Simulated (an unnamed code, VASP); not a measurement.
**One calculation of TePt, two programs**

```
CELL_PARAMETERS angstrom
4.31898 0.00000 0.00000
-2.15949 3.74034 0.00000
0.00000 0.00000 5.73628
ATOMIC_POSITIONS crystal
Pt 0.00000 0.00000 0.00000
Pt 0.00000 0.00000 0.50000
Te 0.33333 0.66667 0.25000
Te 0.66667 0.33333 0.75000
```

Change from the starting cell: volume scaled by 1.04.

Alike in both runs: task single point; functional PBEsol; k mesh 7 × 7 × 5; occupations fermi-dirac, width 0.05 eV; no spin polarisation.

|  | VASP | unnamed code |
| --- | --- | --- |
| version | VASP 6.6.1 | unnamed code |
| potentials or method | VASP PAW PBE potentials, release 64 (Pt, Te), cutoff 520 eV | all-electron LAPW, scalar-relativistic |

VASP gave:

- gap on the k mesh at the Fermi level (eV): none
- pressure (GPa): -9.0
- traceless stress, the component that is largest in VASP (GPa): -1.17

**Question.** Which values does the unnamed code return?

**Answer.** gap on the k mesh at the Fermi level (eV): none; pressure (GPa): -8.9; traceless stress, the component that is largest in VASP (GPa): -1.18.

VASP's potentials were made for PBE, not for PBEsol. A gap of «none» marks a metal or a gap that the smearing closes. The unnamed code ran all-electron here, and VASP with PAW potentials.

Spin-orbit coupling is off throughout.

Cost of the runs:

- unnamed code: 24 s of wall time on 2 threads of an Arm Neoverse V1, started by `dft run input.yaml --threads 2 --pin off --max-ram 8192MiB --backend cpu --events-out ev --progress --plain --runs-dir out`.

Each time is that of a single run on a host shared with other jobs, which can slow it. A run may also have computed things that aren't shown. The unnamed code was a development build. These times show the scale of the cost.
